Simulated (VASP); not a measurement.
**W2Br2F: single point with PBE**

Crystal: W2Br2F.

```
CELL_PARAMETERS angstrom
4.98407 0.00000 0.00000
-2.49203 4.31633 0.00000
0.00000 0.00000 6.51443
ATOMIC_POSITIONS crystal
W 0.00000 0.00000 0.25921
W 0.00000 0.00000 0.74079
Br 0.33333 0.66667 0.00000
Br 0.66667 0.33333 0.00000
F 0.00000 0.00000 0.00000
```

The cell was generated, and may not be a known phase.

| Item | Value |
| --- | --- |
| Program | VASP 6.6.1 |
| Task | single point |
| Functional | PBE |
| Potentials or basis | VASP PAW PBE potentials, release 64 (W_sv, Br, F) |
| Cutoff | 600 eV |
| k mesh | 6 × 6 × 4 |
| Occupations | gaussian, width 0.1 eV |
| Spin | no spin polarisation |
| Dipole correction | no |
| Further INCAR settings | ALGO = Normal; EDIFF = 1e-06; NBANDS = 32 |

```
Pressure               : 13.2 GPa
Largest force          : 11.885 eV/Å
Band gap on the k mesh : zero (an odd number of electrons rules out a gap without spin polarisation)
```

Forces on the atoms (eV/Å):
```
W     0.000   0.000  11.885
W     0.000   0.000 -11.885
Br    0.000   0.000   0.000
Br    0.000   0.000   0.000
F     0.000   0.000   0.000
```

Stress tensor (GPa, compression positive):
```
 3.96  0.00  0.00
 0.00  3.96  0.00
 0.00  0.00 31.71
```

Levels at points of the mesh, in eV from the Fermi level:
```
           k point  band 21  band 22  band 23  band 24  band 25  band 26  band 27  band 28
(0.00, 0.00, 0.00)    -1.79    -0.32    -0.30    -0.30     0.07     0.07     0.17     0.17
(0.50, 0.00, 0.00)    -0.99    -0.38    -0.06    -0.06     0.01     0.10     0.29     0.36
(0.00, 0.00, 0.50)    -0.90    -0.90    -0.83    -0.64    -0.53    -0.53     0.41     0.41
(0.50, 0.00, 0.50)    -1.09    -0.95    -0.89    -0.19    -0.08     0.38     0.63     0.96
```

It used 140 s of CPU time on 1 thread of Intel Xeon 8481C (shared host).

Caveat: the stress differs along the axes, from 4 to 32 GPa; spin-orbit coupling is left out, which moves the levels of the heavy elements; an odd number of electrons without spin polarisation forces a metal; a magnetic or distorted state may lie lower.
